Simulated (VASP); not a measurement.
# Os (P6_3/mmc) in VASP: a series of runs, part 2 of 2

VASP 6.6.1. The steps go on from the part before.

## (3) Vibrations by perturbation theory, PBEsol

This run uses another cell than the first one, of 13.90 Å³/atom.

Input file INCAR:

```
SYSTEM = Os
PREC     = Accurate       ! precision mode
ENCUT    = 520            ! plane-wave cutoff, eV
EDIFF    = 1E-8           ! SCF threshold, eV
ISMEAR   = -1             ! smearing method
SIGMA    = 0.15           ! smearing width, eV
LREAL    = .False.        ! projectors in reciprocal space
LASPH    = .True.         ! aspherical terms in the spheres
NELM     = 60             ! most SCF steps
ALGO     = Normal         ! electronic algorithm
ISIF     = 2              ! what is computed and relaxed
LWAVE    = .False.        ! write WAVECAR
LCHARG   = .False.        ! write CHGCAR
GGA      = PS             ! functional
IBRION   = 8              ! ionic algorithm
NSW      = 1              ! ionic steps
```

Input file KPOINTS:

```
Automatic mesh
0
Gamma
  18 18 10
  0 0 0
```

Input file POSCAR:

```
Os
1.0
    2.7289174775      0.0000000000      0.0000000000
   -1.3644587387      2.3633118604      0.0000000000
    0.0000000000      0.0000000000      4.3114564548
Os
2
Direct
    0.3333333333      0.6666666667      0.2500000000
    0.6666666667      0.3333333333      0.7500000000
```

Potentials or basis: VASP PAW PBE potentials, release 64 (Os).

Started as:

```bash
$ cat potpaw_PBE.64/Os/POTCAR > POTCAR
$ mpirun -np 1 vasp_std > vasp.out
```

OUTCAR:

```text
SYSTEM = Os
   PREC = Accurate
   ENCUT = 520
   EDIFF = 1E-8
   ISMEAR = -1
   LREAL = .False.
   LASPH = .True.
   NELM = 60
   ISIF = 2
   GGA = PS
   IBRION = 8
   NSW = 1

 ion  position               nearest neighbor table
   1  0.333  0.667  0.250-   2 2.67   2 2.67   2 2.67   2 2.67   2 2.67   2 2.67
   2  0.667  0.333  0.750-   1 2.67   1 2.67   1 2.67   1 2.67   1 2.67   1 2.67

  LATTYP: Found a hexagonal cell.
 ALAT       =     2.7289174775
 C/A-ratio  =     1.5799145597

  Lattice vectors:

 A1 = (   2.7289174775,   0.0000000000,   0.0000000000)
 A2 = (  -1.3644587387,   2.3633118604,   0.0000000000)
 A3 = (   0.0000000000,   0.0000000000,   4.3114564548)

Analysis of symmetry for initial positions (statically):
=====================================================================
 Subroutine PRICEL returns:
 Original cell was already a primitive cell.

 Routine SETGRP: Setting up the symmetry group for a
 hexagonal supercell.

 Subroutine GETGRP returns: Found 24 space group operations
 (whereof 12 operations were pure point group operations)
 out of a pool of 24 trial point group operations.

The static configuration has the point symmetry D_3d.
 The point group associated with its full space group is D_6h.

Analysis of symmetry for dynamics (positions and initial velocities):
=====================================================================
 Subroutine PRICEL returns:
 Original cell was already a primitive cell.

 Routine SETGRP: Setting up the symmetry group for a
 hexagonal supercell.

 Subroutine GETGRP returns: Found 24 space group operations
 (whereof 12 operations were pure point group operations)
 out of a pool of 24 trial point group operations.

The dynamic configuration has the point symmetry D_3d.
 The point group associated with its full space group is D_6h.

 Subroutine INISYM returns: Found 24 space group operations
 (whereof 12 operations are pure point group operations),
 and found     1 'primitive' translations

----------------------------------------------------------------------------------------

                                     Primitive cell

  volume of cell :      27.8058

  direct lattice vectors                    reciprocal lattice vectors
     2.728917478  0.000000000  0.000000000     0.366445672  0.211567508  0.000000000
    -1.364458739  2.363311860  0.000000000     0.000000000  0.423135015  0.000000000
     0.000000000  0.000000000  4.311456455     0.000000000  0.000000000  0.231940183

  length of vectors
     2.728917478  2.728917478  4.311456455     0.423135015  0.423135015  0.231940183

  position of ions in fractional coordinates (direct lattice)
     0.333333333  0.666666667  0.250000000
[... 143 lines left out ...]
      8       7.8225      1.99995
      9       7.8225      1.99995
     10       9.3963      1.07574
     11      11.1106      0.00003
     12      11.1106      0.00003
[... 331 lines left out ...]
 k-point    24 :       0.3889    0.1111    0.0000
  band No.  band energies     occupation
      1       2.5066      2.00000
      2       2.6227      2.00000
      3       2.9582      2.00000
      4       5.7422      2.00000
      5       5.8346      2.00000
      6       6.7445      2.00000
      7       7.4503      2.00000
      8      11.0062      0.00005
      9      11.4448      0.00000
     10      11.9415      0.00000
     11      13.3502      0.00000
     12      16.3827      0.00000

 [... further k-points ...]

------------------------ aborting loop because EDIFF is reached ----------------------------------------

  FORCE on cell =-STRESS in cart. coord.  units (eV):
  Direction    XX          YY          ZZ          XY          YZ          ZX
  --------------------------------------------------------------------------------------
  -------------------------------------------------------------------------------------
  Total        0.0870960      0.0870960      0.0728649      0.0000000     -0.0000000      0.0000000
  in kB        5.0184956      5.0184956      4.1984918      0.0000000     -0.0000000      0.0000000
  external PRESSURE =       4.7451610 kB  Pullay stress =       0.0000000 kB

 VOLUME and BASIS-vectors are now :
 -----------------------------------------------------------------------------
  energy-cutoff  :      520.00
  volume of cell :       27.81
      direct lattice vectors                 reciprocal lattice vectors
     2.728917478  0.000000000  0.000000000     0.366445672  0.211567508  0.000000000
    -1.364458739  2.363311860  0.000000000     0.000000000  0.423135015  0.000000000
     0.000000000  0.000000000  4.311456455     0.000000000  0.000000000  0.231940183

 POSITION                                       TOTAL-FORCE (eV/Angst)
 -----------------------------------------------------------------------------------
     -0.00000      1.57554      1.07786         0.000000     -0.000000      0.000000
      1.36446      0.78777      3.23359        -0.000000      0.000000      0.000000
 -----------------------------------------------------------------------------------
    total drift:                               -0.000000      0.000000     -0.000000

  FREE ENERGIE OF THE ION-ELECTRON SYSTEM (eV)
  ---------------------------------------------------
  free  energy   TOTEN  =       -24.5299690840 eV

  energy  without entropy=      -24.4389291353  energy(sigma->0) =      -24.48444911

[... ionic steps 2 to 3 ...]

--------------------------------------- Ionic step        4  -------------------------------------------

------------------------ aborting loop because EDIFF is reached ----------------------------------------

[... ionic steps 5 to 5 ...]

--------------------------------------- Ionic step        6  -------------------------------------------

 Free energy of the ion-electron system (eV)
  ---------------------------------------------------
  ---------------------------------------------------
  free energy    TOTEN  =        -0.23765894 eV

  energy without entropy =       -0.23765894

------------------------ aborting loop because EDIFF is reached ----------------------------------------

 INTERNAL STRAIN TENSOR  FOR ION    1  DIRECTION 3   (eV/Angst):
 -----------------------------------------------------------------------------
    -0.06076 -0.00000  0.00000
    -0.00000 -0.06076  0.00000
    -0.00000  0.00000  0.12599

 INTERNAL STRAIN TENSOR FOR ION    2 for displacements in x,y,z  (eV/Angst):
          X           Y           Z          XY          YZ          ZX
  --------------------------------------------------------------------------------
  x     0.00000    -0.00000     0.00000     2.45674     0.00000     0.00000
  y     2.45674    -2.45674     0.00000    -0.00000     0.00000     0.00000
  z    -0.00000     0.00000     0.00000     0.00000     0.00000     0.00000

 SECOND DERIVATIVES (NOT SYMMETRIZED)
 ------------------------------------
               1X          1Y          1Z          2X          2Y          2Z
  1X    -9.788827   -0.000000    0.000000    9.788827    0.000000    0.000000
  1Y    -0.000000   -9.788827    0.000000    0.000000    9.788827    0.000000
  1Z    -0.000000   -0.000000  -17.063767    0.000000    0.000000   17.063767
  2X     9.788827    0.000000    0.000000   -9.788827   -0.000000    0.000000
  2Y     0.000000    9.788827    0.000000   -0.000000   -9.788827    0.000000
  2Z     0.000000    0.000000   17.063767   -0.000000   -0.000000  -17.063767

 Eigenvectors and eigenvalues of the dynamical matrix
 ----------------------------------------------------

   1 f  =    6.622133 THz    41.608092 2PiTHz  220.890595 cm-1    27.386931 meV
             X         Y         Z           dx          dy          dz
     -0.000000  1.575541  1.077864     0.000000    0.000000    0.707107
      1.364459  0.787771  3.233592    -0.000000    0.000000   -0.707107
[... 21 lines left out ...]
   6 f  =    0.000000 THz     0.000000 2PiTHz    0.000000 cm-1     0.000000 meV
             X         Y         Z           dx          dy          dz
     -0.000000  1.575541  1.077864     0.000000    0.000000    0.707107
      1.364459  0.787771  3.233592    -0.000000    0.000000    0.707107

--------------------------------------------------------------------------------------------------------

 ELASTIC MODULI CONTR FROM IONIC RELAXATION (kBar)
 Direction    XX          YY          ZZ          XY          YZ          ZX
 --------------------------------------------------------------------------------
 XX         -35.5274     35.5274      0.0000     -0.0000      0.0000      0.0000
 YY          35.5274    -35.5274      0.0000     -0.0000      0.0000      0.0000
 ZZ           0.0000      0.0000      0.0000      0.0000      0.0000      0.0000
 XY          -0.0000     -0.0000      0.0000    -35.5274      0.0000      0.0000
 YZ           0.0000      0.0000      0.0000      0.0000      0.0000      0.0000
 ZX           0.0000      0.0000      0.0000      0.0000      0.0000      0.0000
 --------------------------------------------------------------------------------
```

Wall time 11 min (1 thread of Oxide Virtual Turin-like, shared host); peak memory 0.67 GiB.

Results:

* Highest phonon frequency at Γ: 221 cm⁻¹

Phonon frequencies in cm⁻¹ (negative: imaginary):
```csv
q point,frequencies
"(0.000, 0.000, 0.000)",0 0 0 167 167 221
```

Caveat: the PAW data sets were made with another functional, which shifts forces and pressure a little; spin-orbit coupling is left out, which moves the levels of the heavy elements.

## (4) Vibrations by perturbation theory, PBEsol (14.18 Å³/atom)

This run uses another cell than the first one, of 14.18 Å³/atom.

Input file INCAR:

```
SYSTEM = Os
PREC = Accurate
ENCUT = 520
EDIFF = 1E-8
ISMEAR = -1
SIGMA = 0.15
LREAL = .False.
LASPH = .True.
NELM = 80
ALGO = Fast
ISIF = 2
LWAVE = .False.
LCHARG = .True.
GGA = PS
NBANDS = 15
IBRION = 8
NSW = 1
```

Input file KPOINTS:

```
regular mesh
0
Gamma
  18 18 10
  0 0 0
```

Input file POSCAR:

```
Os
1.0
    2.7478971073      0.0000000000      0.0000000000
   -1.3739485536      2.3797487019      0.0000000000
    0.0000000000      0.0000000000      4.3371460578
Os
2
Direct
    0.3333333333      0.6666666667      0.2500000000
    0.6666666667      0.3333333333      0.7500000000
```

Potentials or basis: VASP PAW PBE potentials, release 64 (Os).

Started as:

```bash
$ cat potpaw_PBE.64/Os/POTCAR > POTCAR
$ mpirun -np 1 vasp_std > vasp.out
```

OUTCAR:

```text
SYSTEM = Os
   PREC = Accurate
   ENCUT = 520
   EDIFF = 1E-8
   ISMEAR = -1
   LREAL = .False.
   LASPH = .True.
   NELM = 80
   ISIF = 2
   GGA = PS
   IBRION = 8
   NSW = 1

 ion  position               nearest neighbor table
   1  0.333  0.667  0.250-   2 2.69   2 2.69   2 2.69   2 2.69   2 2.69   2 2.69
   2  0.667  0.333  0.750-   1 2.69   1 2.69   1 2.69   1 2.69   1 2.69   1 2.69

  LATTYP: Found a hexagonal cell.
 ALAT       =     2.7478971073
 C/A-ratio  =     1.5783509675

[... 698 lines left out ...]

 Eigenvectors and eigenvalues of the dynamical matrix
 ----------------------------------------------------

   1 f  =    6.255947 THz    39.307276 2PiTHz  208.675940 cm-1    25.872508 meV
             X         Y         Z           dx          dy          dz
     -0.000000  1.586499  1.084287    -0.000000    0.000000   -0.707107
      1.373949  0.793250  3.252860     0.000000   -0.000000    0.707107
[... 11 lines left out ...]
   4 f  =    0.000000 THz     0.000000 2PiTHz    0.000002 cm-1     0.000000 meV
             X         Y         Z           dx          dy          dz
     -0.000000  1.586499  1.084287     0.049730    0.199281    0.676620
      1.373949  0.793250  3.252860     0.049730    0.199281    0.676620

   5 f/i=    0.000000 THz     0.000000 2PiTHz    0.000002 cm-1     0.000000 meV
             X         Y         Z           dx          dy          dz
     -0.000000  1.586499  1.084287     0.681117    0.162723   -0.097986
      1.373949  0.793250  3.252860     0.681117    0.162723   -0.097986

   6 f/i=    0.000000 THz     0.000001 2PiTHz    0.000003 cm-1     0.000000 meV
             X         Y         Z           dx          dy          dz
     -0.000000  1.586499  1.084287     0.183323   -0.658641    0.180512
      1.373949  0.793250  3.252860     0.183323   -0.658641    0.180512

--------------------------------------------------------------------------------------------------------

 ELASTIC MODULI CONTR FROM IONIC RELAXATION (kBar)
 Direction    XX          YY          ZZ          XY          YZ          ZX
 --------------------------------------------------------------------------------
 XX         -25.4522     25.4522      0.0000     -0.0000      0.0000      0.0000
 YY          25.4522    -25.4522      0.0000     -0.0000     -0.0000     -0.0000
 ZZ           0.0000      0.0000      0.0000      0.0000      0.0000      0.0000
 XY          -0.0000     -0.0000      0.0000    -25.4522      0.0000      0.0000
 YZ           0.0000     -0.0000      0.0000      0.0000     -0.0000     -0.0000
 ZX           0.0000     -0.0000      0.0000      0.0000     -0.0000     -0.0000
 --------------------------------------------------------------------------------
```

OSZICAR:

```text
N       E                     dE             d eps       ncg     rms          rms(c)
DAV:   1     0.100549188747E+03    0.10055E+03   -0.74073E+03  6660   0.102E+03
DAV:   2    -0.213129318219E+02   -0.12186E+03   -0.10649E+03  6744   0.326E+02
DAV:   3    -0.260540465320E+02   -0.47411E+01   -0.45833E+01  9033   0.567E+01
DAV:   4    -0.260910578997E+02   -0.37011E-01   -0.36905E-01  7179   0.514E+00
[... 48 lines left out ...]
RMM:  10    -0.237043023015E+00    0.15707E-06    0.28970E-07 16147   0.139E-04    0.355E-06
RMM:  11    -0.237043049810E+00   -0.26795E-07    0.14102E-07 17266   0.629E-05    0.256E-06
RMM:  12    -0.237043054809E+00   -0.49995E-08    0.11699E-07 16897   0.494E-05    0.361E-07
RMM:  13    -0.237043052810E+00    0.19990E-08    0.13708E-07 15495   0.452E-05    0.142E-07
RMM:  14    -0.237043053859E+00   -0.10487E-08    0.12764E-07 13746   0.449E-05    0.536E-08
 Linear response finished
```

stdout:

```text
POSCAR found type information on POSCAR Os
 POSCAR found :  1 types and       2 ions
 scaLAPACK will be used
 -----------------------------------------------------------------------------
|                                                                             |
|                                                                             |
|     You enforced a specific xc type in the INCAR file but a different       |
|     I HOPE YOU KNOW WHAT YOU ARE DOING!                                     |
|                                                                             |
 -----------------------------------------------------------------------------

 LDA part: xc-table for (Slater+PW92), standard interpolation
 POSCAR, INCAR and KPOINTS ok, starting setup
 FFT: planning ... GRIDC
 FFT: planning ... GRID_SOFT
 FFT: planning ... GRID
 WAVECAR not read
 entering main loop
 Linear response reoptimize wavefunctions to high precision
 Linear response DOF=           2
 Linear response progress:
 first order change of Fermi-energy  -0.13180E-04
 force on displaced ion       1 direction 1 :  -9.214   0.001   0.000
 Linear response progress:
 first order change of Fermi-energy   0.12157E-03
 force on displaced ion       1 direction 3 :   0.000   0.000 -15.229
 Linear response finished
```

It took 19 min on 1 thread of Oxide Virtual Turin-like, shared host; peak memory 0.79 GiB.

Results:

```yaml
Highest_phonon_frequency_at_Γ: 209 cm⁻¹
```

Phonon frequencies in cm⁻¹ (negative: imaginary):
```
              q point        frequencies
(0.000, 0.000, 0.000)  0 0 0 162 162 209
```

Caveat: the cell stands under pressure or tension, which shifts response properties; the PAW data sets were made with another functional, which shifts forces and pressure a little; spin-orbit coupling is left out, which moves the levels of the heavy elements.
